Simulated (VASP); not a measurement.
Se, 1 atom in the cell. Symmetry: R-3m, No. 166, trigonal system. Conventional cell: a = 3.844 Å, b = 3.844 Å, c = 2.723 Å, α = 90.00°, β = 90.00°, γ = 120.00°. Within 3.2 Å of Se (site symmetry -3m) lie 14 Se at 2.40 to 2.87 Å. 

| Item | Value |
| --- | --- |
| Program | VASP 6.6.1 |
| Task | single point |
| Functional | PBEsol |
| Dispersion | D3(BJ) |
| Potentials or basis | VASP PAW PBE potentials, release 64 (Se) |
| Cutoff | 500 eV |
| k mesh | 9 × 9 × 9 |
| Occupations | gaussian, width 0.1 eV |
| Spin | no spin polarisation |
| Dipole correction | no |
| Further INCAR settings | ALGO = Normal; EDIFF = 1e-06; NBANDS = 9 |

Potentials or basis: VASP PAW PBE potentials, release 64 (Se).

The run is started by

```console
$ cat potpaw_PBE.64/Se/POTCAR > POTCAR
$ mpirun -np 1 vasp_std > vasp.out
```

Hardware: 1 thread of Intel(R) Xeon(R) Processor (Emerald Rapids), with other jobs on the host.

**Question.** How long does it take, and how much memory?

**Answer.** Wall time 7.6 s on 1 thread of Intel(R) Xeon(R) Processor (Emerald Rapids), on a shared host, peak memory 0.13 GiB. Counts: scf iterations 10, k points 85.
